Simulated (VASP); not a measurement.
# LiPb2N3 (P-3m1) in VASP: a series of runs

Runs on LiPb2N3. Level: PBEsol. Tasks: single point, relaxation of cell and atoms.

All numbers are computed with VASP 6.6.1; they aren't measurements. Logs are shortened: lines on timing, memory, paths and dates and some standing lists are left out, and cuts for length are marked.

### 1 The cell of the first run

The structure is trigonal, space group P-3m1 (No. 164). Conventional cell: a = 3.382 Å, b = 3.382 Å, c = 8.045 Å, α = 90.00°, β = 90.00°, γ = 120.00°. Li (site symmetry -3m) has 6 N at 2.39 Å and 6 Pb at 3.17 Å within 3.2 Å. Pb (site symmetry 3m) has 6 N at 2.25 to 2.47 Å within 3.0 Å. Within 3.0 Å of N (site symmetry 3m) lie 3 Pb at 2.25 Å and 3 Li at 2.39 Å. N (site symmetry -3m) has 6 Pb at 2.47 Å and 12 N at 3.28 to 3.38 Å within 3.4 Å.

### 2 Single point, PBEsol

INCAR reads:

```
SYSTEM = LiPb2N3
PREC = Accurate ; ENCUT = 520
EDIFF = 1E-6 ; ISMEAR = -1
SIGMA = 0.03 ; LREAL = .FALSE.
LASPH = .TRUE. ; NELM = 80
ALGO = Normal ; ISIF = 2
LWAVE = .FALSE. ; LCHARG = .FALSE.
GGA = PS ; NBANDS = 32
```

KPOINTS reads:

```
regular mesh
0
G
  6 6 2
  0 0 0
```

POSCAR reads:

```
LiPb2N3
1.0
    3.3820680750      0.0000000000      0.0000000000
   -1.6910340375      2.9289568703      0.0000000000
    0.0000000000      0.0000000000      8.0445723809
Li Pb N
1 2 3
Direct
    0.0000000000      0.0000000000      0.0000000000
    0.3333333333      0.6666666667      0.6888518211
    0.6666666667      0.3333333333      0.3111481789
    0.3333333333      0.6666666667      0.1716858570
    0.6666666667      0.3333333333      0.8283141430
    0.0000000000      0.0000000000      0.5000000000
```

Potentials or basis: VASP PAW PBE potentials, release 64 (Li_sv, Pb_d, N).

Started as:

```sh
$ cat potpaw_PBE.64/Li_sv/POTCAR potpaw_PBE.64/Pb_d/POTCAR potpaw_PBE.64/N/POTCAR > POTCAR
$ mpirun -np 1 vasp_std > vasp.out
```

OUTCAR:

```text
SYSTEM = LiPb2N3
   PREC = Accurate
   ENCUT = 520
   EDIFF = 1E-6
   ISMEAR = -1
   LREAL = .FALSE.
   LASPH = .TRUE.
   NELM = 80
   ISIF = 2
   GGA = PS

 ion  position               nearest neighbor table
   1  0.000  0.000  0.000-   2 3.17   3 3.17   3 3.17   2 3.17   3 3.17   2 3.17
   2  0.333  0.667  0.689-   5 2.25   5 2.25   5 2.25   6 2.47   6 2.47   6 2.47   1 3.17   1 3.17
                             1 3.17   3 3.61   3 3.61   3 3.61
   3  0.667  0.333  0.311-   4 2.25   4 2.25   4 2.25   6 2.47   6 2.47   6 2.47   1 3.17   1 3.17
                             1 3.17   2 3.61   2 3.61   2 3.61
   4  0.333  0.667  0.172-   3 2.25   3 2.25   3 2.25
   5  0.667  0.333  0.828-   2 2.25   2 2.25   2 2.25
   6  0.000  0.000  0.500-   2 2.47   3 2.47   3 2.47   2 2.47   3 2.47   2 2.47

  LATTYP: Found a hexagonal cell.
 ALAT       =     3.3820680750
 C/A-ratio  =     2.3785956410

  Lattice vectors:

 A1 = (   3.3820680750,   0.0000000000,   0.0000000000)
 A2 = (  -1.6910340375,   2.9289568703,   0.0000000000)
 A3 = (   0.0000000000,   0.0000000000,   8.0445723809)

Analysis of symmetry for initial positions (statically):
=====================================================================
 Subroutine PRICEL returns:
 Original cell was already a primitive cell.

 Routine SETGRP: Setting up the symmetry group for a
 hexagonal supercell.

 Subroutine GETGRP returns: Found 12 space group operations
 (whereof 12 operations were pure point group operations)
 out of a pool of 24 trial point group operations.

The static configuration has the point symmetry D_3d.

Analysis of symmetry for dynamics (positions and initial velocities):
=====================================================================
 Subroutine PRICEL returns:
 Original cell was already a primitive cell.

 Routine SETGRP: Setting up the symmetry group for a
 hexagonal supercell.

 Subroutine GETGRP returns: Found 12 space group operations
 (whereof 12 operations were pure point group operations)
 out of a pool of 24 trial point group operations.

The dynamic configuration has the point symmetry D_3d.

 Subroutine INISYM returns: Found 12 space group operations
 (whereof 12 operations are pure point group operations),
 and found     1 'primitive' translations

----------------------------------------------------------------------------------------

                                     Primitive cell

  volume of cell :      79.6890

  direct lattice vectors                    reciprocal lattice vectors
     3.382068075  0.000000000  0.000000000     0.295677076  0.170709240  0.000000000
    -1.691034037  2.928956870  0.000000000     0.000000000  0.341418479  0.000000000
     0.000000000  0.000000000  8.044572381     0.000000000  0.000000000  0.124307415

  length of vectors
     3.382068075  3.382068075  8.044572381     0.341418479  0.341418479  0.124307415

  position of ions in fractional coordinates (direct lattice)
     0.000000000  0.000000000  0.000000000
     0.333333333  0.666666667  0.688851821
     0.666666667  0.333333333  0.311148179
     0.333333333  0.666666667  0.171685857
     0.666666667  0.333333333  0.828314143
     0.000000000  0.000000000  0.500000000

  ion indices of the primitive-cell ions
   primitive index   ion index
                 1           1
                 2           2
                 3           3
                 4           4
                 5           5
                 6           6

----------------------------------------------------------------------------------------

 KPOINTS: regular mesh

Automatic generation of k-mesh.
 Grid dimensions read from file:
 generate k-points for:    6    6    2

 Generating k-lattice:

  Cartesian coordinates                     Fractional coordinates (reciprocal lattice)
     0.049279513  0.028451540  0.000000000     0.166666667 -0.000000000  0.000000000
     0.000000000  0.056903080  0.000000000     0.000000000  0.166666667  0.000000000
     0.000000000  0.000000000  0.062153708     0.000000000  0.000000000  0.500000000

  Length of vectors
     0.056903080  0.056903080  0.062153708

  Shift w.r.t. Gamma in fractional coordinates (k-lattice)
     0.000000000  0.000000000  0.000000000

 Subroutine IBZKPT returns following result:
 ===========================================

 Found     14 irreducible k-points:

 Following reciprocal coordinates:
            Coordinates               Weight
  0.000000  0.000000  0.000000      1.000000
  0.166667  0.000000  0.000000      6.000000
  0.333333  0.000000  0.000000      6.000000
  0.500000  0.000000  0.000000      3.000000
  0.166667  0.166667  0.000000      6.000000
  0.333333  0.166667  0.000000     12.000000
  0.333333  0.333333  0.000000      2.000000
  0.000000  0.000000  0.500000      1.000000
  0.166667  0.000000  0.500000      6.000000
  0.333333  0.000000  0.500000      6.000000
  0.500000  0.000000  0.500000      3.000000
  0.166667  0.166667  0.500000      6.000000
  0.333333  0.166667  0.500000     12.000000
  0.333333  0.333333  0.500000      2.000000
   k-points           NKPTS =     14   k-points in BZ     NKDIM =     14   number of bands    NBANDS=     32
   number of dos      NEDOS =    301   number of ions     NIONS =      6
   total plane-waves  NPLWV =  47040
   dimension x,y,z NGX =    28 NGY =   28 NGZ =   60
   dimension x,y,z NGXF=    56 NGYF=   56 NGZF=  120
   ions per type =               1   2   3
   NGX,Y,Z   is equivalent  to a cutoff of  13.76, 13.76, 12.40 a.u.
   NGXF,Y,Z  is equivalent  to a cutoff of  27.53, 27.53, 24.80 a.u.
 SYSTEM =  LiPb2N3
   PREC   = accura    normal or accurate (medium, high low for compatibility)
   ISTART =      0    job   : 0-new  1-cont  2-samecut
   ICHARG =      2    charge: 1-file 2-atom 10-const
   ISPIN  =      1    spin polarized calculation?
   LNONCOLLINEAR =      F non collinear calculations
   LSORBIT =      F    spin-orbit coupling
   LASPH  =      T    aspherical Exc in radial PAW
   ENCUT  =  520.0 eV  38.22 Ry    6.18 a.u.   6.29  6.29 14.96*2*pi/ulx,y,z
   NELM   =     80;   NELMIN=  2; NELMDL= -5     # of ELM steps
   EDIFF  = 0.1E-05   stopping-criterion for ELM
   LREAL  =      F    real-space projection
   EDIFFG = 0.1E-04   stopping-criterion for IOM
   NSW    =      0    number of steps for IOM
   IBRION =     -1    ionic relax: 0-MD 1-quasi-New 2-CG
   NFREE  =      0    steps in history (QN), initial steepest desc. (CG)
   ISIF   =      2    stress and relaxation
   ISYM   =      2    0-nonsym 1-usesym 2-fastsym
   POTIM  = 0.5000    time-step for ionic-motion
   TEBEG  =    0.0;   TEEND  =   0.0 temperature during run
   PSTRESS=    0.0 pullay stress
   NELECT =      46.0000    total number of electrons
   NUPDOWN=      -1.0000    fix difference up-down
   EMIN   =  10.00;   EMAX   =-10.00  energy-range for DOS
   EFERMI =   0.00;   METHOD = LEGACY
   ISMEAR =    -1;   SIGMA  =   0.03  broadening in eV -4-tet -1-fermi 0-gaus
   EFERMI_NEDOS =   21; number of points for ismear=-14 and -15
   IALGO  =     38    algorithm
   IMIX   =      4    mixing-type and parameters
     AMIX     =   0.40;   BMIX     =  1.00
     AMIX_MAG =   1.60;   BMIX_MAG =  1.00
  volume/ion in A,a.u.               =      13.28        89.63
  Fermi-wavevector in a.u.,A,eV,Ry     =   1.363101  2.575887 25.280225  1.858044
  Thomas-Fermi vector in A             =   2.489533
   LORBIT       =      0    0 simple, 1 ext, 2 COOP (PROOUT), +10 PAW based schemes
   GGA     = PS    functional components
   LHFCALC =     F    Hartree Fock is set to
   AEXX    =    0.0000 exact exchange contribution
   IVDW    =     0    specifies the selected vdW correction
   LEPSILON=     F    determine dielectric tensor
   LRPA    =     F    only Hartree local field effects (RPA)
 non-spin polarized calculation
  energy-cutoff  :      520.00
  volume of cell :       79.69
 maximum number of plane-waves:      2165
 NGX is ok and might be reduce to    28

 number of electron      45.9999998 magnetization

 Free energy of the ion-electron system (eV)
  ---------------------------------------------------
  ext. energy  EPLUGINS =         0.00000000
  ---------------------------------------------------
  free energy    TOTEN  =       -32.20425539 eV

  energy without entropy =      -32.19737446  energy(sigma->0) =      -32.20081493

 E-fermi :   6.5631     XC(G=0): -11.3161

 val. band max:        6.5524513750   @ k =   0.5000   0.0000   0.5000
 cond. band min:       6.9001314040   @ k =   0.5000   0.0000   0.5000
 fundamental gap:      0.3476800290
 Fermi energy:         6.5631204938

 k-point     1 :       0.0000    0.0000    0.0000
  band No.  band energies     occupation
      1     -37.4381      2.00000
      2      -9.7724      2.00000
      3      -9.7587      2.00000
      4      -9.6151      2.00000
      5      -9.6151      2.00000
      6      -9.5646      2.00000
[... 24 lines left out ...]
     31      15.5581      0.00000
     32      15.9996      0.00000

 k-point     2 :       0.1667    0.0000    0.0000
  band No.  band energies     occupation
      1     -37.4369      2.00000
      2      -9.8934      2.00000
      3      -9.8226      2.00000
      4      -9.5754      2.00000
      5      -9.5510      2.00000
      6      -9.5283      2.00000
[... 24 lines left out ...]
     31      15.7335      0.00000
     32      15.8388      0.00000
[... 383 lines left out ...]
     31      14.9343      0.00000
     32      16.0349      0.00000

 k-point    14 :       0.3333    0.3333    0.5000
  band No.  band energies     occupation
      1     -37.4330      2.00000
      2     -10.1058      2.00000
      3     -10.1058      2.00000
      4     -10.0059      2.00000
      5      -9.4935      2.00000
      6      -9.4485      2.00000
[... 24 lines left out ...]
     31      14.7792      0.00000
     32      16.4119      0.00000

------------------------ aborting loop because EDIFF is reached ----------------------------------------

  FORCE on cell =-STRESS in cart. coord.  units (eV):
  Direction    XX          YY          ZZ          XY          YZ          ZX
  --------------------------------------------------------------------------------------
  -------------------------------------------------------------------------------------
  Total        0.0202944      0.0202944     -0.0017486      0.0000000     -0.0000000      0.0000000
  in kB        0.4080262      0.4080262     -0.0351570      0.0000000     -0.0000000      0.0000000
  external PRESSURE =       0.2602985 kB  Pullay stress =       0.0000000 kB

 VOLUME and BASIS-vectors are now :
 -----------------------------------------------------------------------------
  energy-cutoff  :      520.00
  volume of cell :       79.69
      direct lattice vectors                 reciprocal lattice vectors
     3.382068075  0.000000000  0.000000000     0.295677076  0.170709240  0.000000000
    -1.691034037  2.928956870  0.000000000     0.000000000  0.341418479  0.000000000
     0.000000000  0.000000000  8.044572381     0.000000000  0.000000000  0.124307415

 POSITION                                       TOTAL-FORCE (eV/Angst)
 -----------------------------------------------------------------------------------
      0.00000      0.00000      0.00000        -0.000000      0.000000      0.000000
     -0.00000      1.95264      5.54152         0.000000     -0.000000      0.007888
      1.69103      0.97632      2.50305        -0.000000      0.000000     -0.007888
     -0.00000      1.95264      1.38114         0.000000     -0.000000     -0.011932
      1.69103      0.97632      6.66343        -0.000000      0.000000      0.011932
      0.00000      0.00000      4.02229        -0.000000      0.000000      0.000000
 -----------------------------------------------------------------------------------
    total drift:                                0.000000     -0.000000      0.000000

  FREE ENERGIE OF THE ION-ELECTRON SYSTEM (eV)
  ---------------------------------------------------
  free  energy   TOTEN  =       -32.2042553926 eV

  energy  without entropy=      -32.1973744576  energy(sigma->0) =      -32.20081493
```

Run time: 39 s. Hardware: 1 thread of AMD EPYC 7R13 (Zen 3), shared host; peak memory 0.18 GiB.

What came out:

```
Free energy            : -32.2043 eV
Largest force          : 0.012 eV/Å
Band gap on the k mesh : zero (bands 23 and 24 overlap by 0.14 eV)
```

Forces in eV/Å, atoms in the order of the input:
```
Li   0.000  0.000  0.000
Pb   0.000  0.000  0.008
Pb   0.000  0.000 -0.008
N    0.000  0.000 -0.012
N    0.000  0.000  0.012
N    0.000  0.000  0.000
```

Levels at points of the mesh, in eV from the Fermi level:
```csv
k point,band 20,band 21,band 22,band 23,band 24,band 25,band 26,band 27
"(0.00, 0.00, 0.00)",-0.50,-0.31,-0.24,-0.07,-0.07,2.21,3.14,6.32
"(0.50, 0.00, 0.00)",-1.97,-1.45,-0.78,-0.34,-0.15,2.95,4.32,5.73
"(0.00, 0.00, 0.50)",-0.40,-0.40,-0.13,-0.13,1.21,1.87,2.84,6.87
"(0.50, 0.00, 0.50)",-2.60,-1.76,-0.11,-0.01,0.34,2.80,3.33,6.68
```

Caveat: the k points lie up to 0.39 Å⁻¹ apart; the cutoff is under 1.25 times the usual one of these potentials, so pressure, stress and relaxed cells hold a basis-set (Pulay) error; the PAW data sets were made with another functional, which shifts forces and pressure a little; spin-orbit coupling is left out, which moves the levels of the heavy elements.

### 3 Relaxation of cell and atoms, PBEsol

This run uses another cell than the first one, of 17.46 Å³/atom.

INCAR reads:

```
SYSTEM = LiPb2N3
PREC = Accurate
ENCUT = 600
EDIFF = 1E-6
ISMEAR = -1
SIGMA = 0.03
LREAL = .FALSE.
LASPH = .TRUE.
NELM = 60
ALGO = Normal
ISIF = 3
LWAVE = .FALSE.
LCHARG = .FALSE.
GGA = PS
IBRION = 2
NSW = 100
EDIFFG = -0.01
```

KPOINTS is that of step 2.

POSCAR reads:

```
LiPb2N3
1.0
    3.6695818600      0.0000000000      0.0000000000
   -1.8347909300      3.1779511200      0.0000000000
    0.0000000000      0.0000000000      8.9822855800
Li Pb N
1 2 3
Direct
    0.0000000000      0.0000000000      0.0000000000
    0.3333333300      0.6666666700      0.6559942900
    0.6666666700      0.3333333300      0.3440057100
    0.3333333300      0.6666666700      0.1659022100
    0.6666666700      0.3333333300      0.8340977900
    0.0000000000      0.0000000000      0.5000000000
```

Potentials or basis: VASP PAW PBE potentials, release 64 (Li_sv, Pb_d, N).

Started as:

```sh
$ cat potpaw_PBE.64/Li_sv/POTCAR potpaw_PBE.64/Pb_d/POTCAR potpaw_PBE.64/N/POTCAR > POTCAR
$ mpirun -np 1 vasp_std > vasp.out
```

Wall time 7.9 min (1 thread of AMD EPYC 7R13 (Zen 3), shared host); peak memory 0.24 GiB.

It converged, with:

- Free energy: -32.2436 eV
- Relaxed volume: 13.27 Å³/atom
- Relaxed cell: a = 3.382 Å, b = 3.382 Å, c = 8.034 Å, α = 90.00°, β = 90.00°, γ = 120.00°
- Space group after relaxing (to 0.1 Å): P-3m1 (No. 164)
- Energy gained by relaxing: 467.1 meV/atom
- Ionic steps: 16
- Pressure after relaxing: 0.0 GPa
- Band gap on the k mesh: zero (bands 23 and 24 overlap by 0.15 eV)

Step by step:
| step | energy change (eV) | largest force (eV/Å) | pressure (GPa) | volume (Å³) |
| --- | --- | --- | --- | --- |
| 1 | 0.0000 | 2.6969 | -14.16 | 104.75 |
| 2 | -2.3984 | 2.6309 | -2.39 | 83.06 |
| 3 | -2.5490 | 1.9816 | 6.61 | 77.44 |
| 4 | -2.5533 | 2.0836 | 5.41 | 78.06 |
| 5 | -2.6797 | 1.2295 | 3.02 | 79.82 |
| 6 | -2.7478 | 0.4332 | 3.49 | 79.15 |
| 7 | -2.7738 | 0.1831 | -2.22 | 82.41 |
| 8 | -2.7810 | 0.1463 | -0.51 | 81.35 |
| 9 | -2.7863 | 0.1453 | -0.42 | 81.10 |
| 10 | -2.7966 | 0.1424 | -0.13 | 80.36 |
| 11 | -2.7892 | 0.1281 | 0.57 | 78.85 |
| 12 | -2.7983 | 0.1427 | 0.13 | 79.89 |
| 13 | -2.8025 | 0.0207 | -0.19 | 79.79 |
| 14 | -2.8026 | 0.0214 | -0.28 | 79.76 |
| 15 | -2.8024 | 0.0355 | 0.43 | 79.32 |
| 16 | -2.8028 | 0.0016 | 0.03 | 79.59 |

Final structure:
```
Li Pb N
1.0
     3.38209    0.00000    0.00000
    -1.69105    2.92898    0.00000
     0.00000    0.00000    8.03448
Li Pb N
1 2 3
Direct
  0.00000 0.00000 0.00000
  0.33333 0.66667 0.68918
  0.66667 0.33333 0.31082
  0.33333 0.66667 0.17107
  0.66667 0.33333 0.82893
  0.00000 0.00000 0.50000
```

Levels at points of the mesh, in eV from the Fermi level:
```
           k point  band 21  band 22  band 23  band 24  band 25  band 26
(0.00, 0.00, 0.00)    -0.31    -0.24    -0.07    -0.07     2.21     3.14
(0.50, 0.00, 0.00)    -1.45    -0.79    -0.34    -0.16     2.94     4.32
(0.00, 0.00, 0.50)    -0.40    -0.14    -0.14     1.22     1.86     2.84
(0.50, 0.00, 0.50)    -1.77    -0.12    -0.01     0.34     2.79     3.33
```

Caveat: the cutoff is under 1.25 times the usual one of these potentials, so pressure, stress and relaxed cells hold a basis-set (Pulay) error; the volume moved by over 15 % at a fixed basis, so the end points are rough; the PAW data sets were made with another functional, which shifts forces and pressure a little; spin-orbit coupling is left out, which moves the levels of the heavy elements.

The gap in the log of VASP goes by the Fermi energy; the results here count the filled bands.